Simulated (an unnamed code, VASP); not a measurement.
# MgO in VASP and in the unnamed code

Contents of INCAR:

```
ALGO     = Normal         # electronic algorithm
DIPOL    = 0.5 0.5 0.500
EDIFF    = 1E-6           # SCF threshold, eV
ENCUT    = 520            # plane-wave cutoff, eV
GGA_COMPAT= False        
IDIPOL   = 3            
ISIF     = 2              # what is computed and relaxed
ISMEAR   = 0              # smearing method
LASPH    = True           # aspherical terms in the spheres
LCHARG   = True           # write CHGCAR
LDIPOL   = True         
LELF     = True           # ELF
LREAL    = False          # projectors in reciprocal space
LVACPOTAV= True         
LVHAR    = True         
LWAVE    = False          # write WAVECAR
NBANDS   = 11             # bands
NELM     = 120            # most SCF steps
NELMDL   = -8           
PREC     = Accurate       # precision mode
SIGMA    = 0.02           # smearing width, eV
```

File KPOINTS:

```
k-points
0
Gamma
  9 9 1
```

The input POSCAR:

```
MgO
1.0
    3.2500000000      0.0000000000      0.0000000000
   -1.6250000000      2.8145825623      0.0000000000
    0.0000000000      0.0000000000     28.0000000000
Mg O
1 1
Direct
    0.3333333333      0.6666666667      0.5000000000
    0.6666666667      0.3333333333      0.5000000000
```

Input for the unnamed code:

```yaml
crystal:
  lattice:
    - [3.25, 0.0, 0.0]
    - [-1.625, 2.8145825623, 0.0]
    - [0.0, 0.0, 28.0]
  atoms:
    - { symbol: Mg, position: [0.3333333333, 0.6666666667, 0.5] }
    - { symbol: O, position: [0.6666666667, 0.3333333333, 0.5] }
  periodic: [true, true, false]
basis:
  ecutwfc: 420
kpoints:
  mp_grid: { grid: [9, 9, 1] }
hamiltonian:
  xc: lda
scf:
  occupations: { method: gaussian, width: 0.02 }
output:
  forces: true
  stress: true
  eigenvalues: true
```

Alike in both runs: task single point; functional LDA; k mesh 9 × 9 × 1; occupations gaussian, width 0.02 eV; no spin polarisation.

```csv
,VASP,unnamed code
version,VASP 6.6.1,unnamed code
potentials or method,"VASP PAW LDA potentials, release 64 (Mg, O), cutoff 520 eV","scalar-relativistic, plane waves, PAW"
valence electrons in the cell,8,16
```

```csv
,VASP,unnamed code,unnamed code less VASP
gap on the k mesh at the Fermi level (eV),3.50,3.51,+0.003
least direct gap on the mesh (eV),3.82,3.82,-0.002
```

LDA's correlation is that of Perdew and Zunger in VASP and of Perdew and Wang (1992) in the unnamed code. VASP's potentials hold 8 valence electrons a cell and the unnamed code's 16, so a difference there can come from the potentials and not from the codes.

Run times:

- unnamed code: 0.63 s of wall time on 4 threads of an Intel Xeon 6975P-C (Granite Rapids), started by `dft run input.yaml --threads 4 --pin off --max-ram 12288MiB --backend cpu --events-out ev --progress --plain --runs-dir out`.

Each run was timed once on a shared host, so it is rough. A time includes anything else that the run computed. The unnamed code was a development build.
